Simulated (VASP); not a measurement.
Crystal: Au.

```
CELL_PARAMETERS angstrom
0.00000 2.04000 2.04000
2.04000 0.00000 2.04000
2.04000 2.04000 0.00000
ATOMIC_POSITIONS crystal
Au 0.00000 0.00000 0.00000
```

```yaml
Program: VASP 6.6.1
Task: relaxation of cell and atoms
Functional: PBEsol
Dispersion: D3(BJ)
Potentials_or_basis: VASP PAW PBE potentials, release 64 (Au)
Cutoff: 500 eV
k_mesh: 18 × 18 × 18
Occupations: gaussian, width 0.1 eV
Spin: no spin polarisation
```

At the start: pressure -5.9 GPa; volume 16.98 Å³/atom.

Problem. How do energy, volume and symmetry change on relaxing?

Solution. Over 4 steps the energy falls by 10.5 meV/atom and the volume is 16.43 Å³/atom (-3.2 %); space group Fm-3m (No. 225, to 0.1 Å) before and after.

The path:
```tsv
step	energy change (eV)	largest force (eV/Å)	pressure (GPa)	volume (Å³)
1	0.0000	0.0000	-5.91	16.98
2	0.0285	0.0000	14.07	15.49
3	-0.0105	0.0000	-0.12	16.44
4	-0.0105	0.0000	0.02	16.43
```

Final structure:
```xyz
1
Lattice="0.0000 2.0179 2.0179 2.0179 0.0000 2.0179 2.0179 2.0179 0.0000" Properties=species:S:1:pos:R:3 pbc="T T T"
Au    0.0000    0.0000    0.0000
```

Caveat: the PAW data sets were made with another functional, which shifts forces and pressure a little.

Run time: the PBEsol+D3(BJ) cell relaxation behind this took 45 s of wall time on one MPI rank of Intel Xeon (Emerald Rapids). Launch command: `mpirun -np 1 vasp_std > vasp.out`. The host was shared with other jobs, which can slow a run.
